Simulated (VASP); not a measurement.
# GaP: single point with PBE

Crystal: GaP.

```
Ga P
1.0
     2.75256    2.75256    0.00000
    -2.75256    2.75256    0.00000
     0.11678    0.11678    5.50512
Ga P
2 2
Cartesian
  -0.0076 -0.0076 0.0006
  0.0508 2.8034 2.7531
  1.4714 1.4714 4.1283
  -1.3395 1.4131 1.3757
```

```yaml
Program: VASP 6.6.1
Task: single point
Functional: PBE
Potentials_or_basis: VASP PAW PBE potentials, release 64 (Ga_d, P)
Cutoff: 520 eV
k_mesh: 8 × 8 × 6
Occupations: gaussian, width 0.02 eV
Spin: no spin polarisation
Dipole_correction: no
Further_INCAR_settings: ALGO = Normal; EDIFF = 1e-07; NBANDS = 26
```

```
Pressure               : 0.0 GPa
Band gap on the k mesh : 1.27 eV
```

Stress tensor (GPa, compression positive):
```
 0.02 -0.04 -1.37
-0.04  0.02 -1.37
-1.37 -1.37  0.08
```

Levels at points of the mesh, in eV from the valence-band top:
| k point | band 16 | band 17 | band 18 | band 19 | band 20 | band 21 |
| --- | --- | --- | --- | --- | --- | --- |
| (0.00, 0.00, 0.00) | -0.21 | -0.10 | 0.00 | 1.44 | 1.61 | 1.74 |
| (0.50, 0.00, 0.00) | -3.36 | -1.26 | -1.26 | 3.00 | 3.00 | 5.47 |
| (0.00, 0.50, 0.00) | -3.37 | -1.26 | -1.26 | 3.00 | 3.00 | 5.39 |
| (0.50, 0.50, 0.00) | -2.80 | -2.56 | -2.56 | 1.50 | 1.50 | 1.86 |
| (0.00, 0.00, 0.50) | -1.72 | -1.71 | -1.71 | 2.11 | 2.11 | 3.54 |
| (0.50, 0.00, 0.50) | -1.25 | -1.11 | -1.05 | 1.27 | 1.68 | 4.49 |
| (0.00, 0.50, 0.50) | -1.23 | -1.12 | -1.12 | 1.47 | 1.47 | 4.57 |
| (0.50, 0.50, 0.50) | -3.54 | -3.37 | -3.37 | 4.44 | 4.44 | 4.73 |

Wall time 3.9 min on 1 thread of Intel Xeon 6975P-C, with other jobs on the host, peak memory 0.35 GiB.

A k mesh can miss the band edges. As with any semilocal functional, this PBE gap is likely too small.
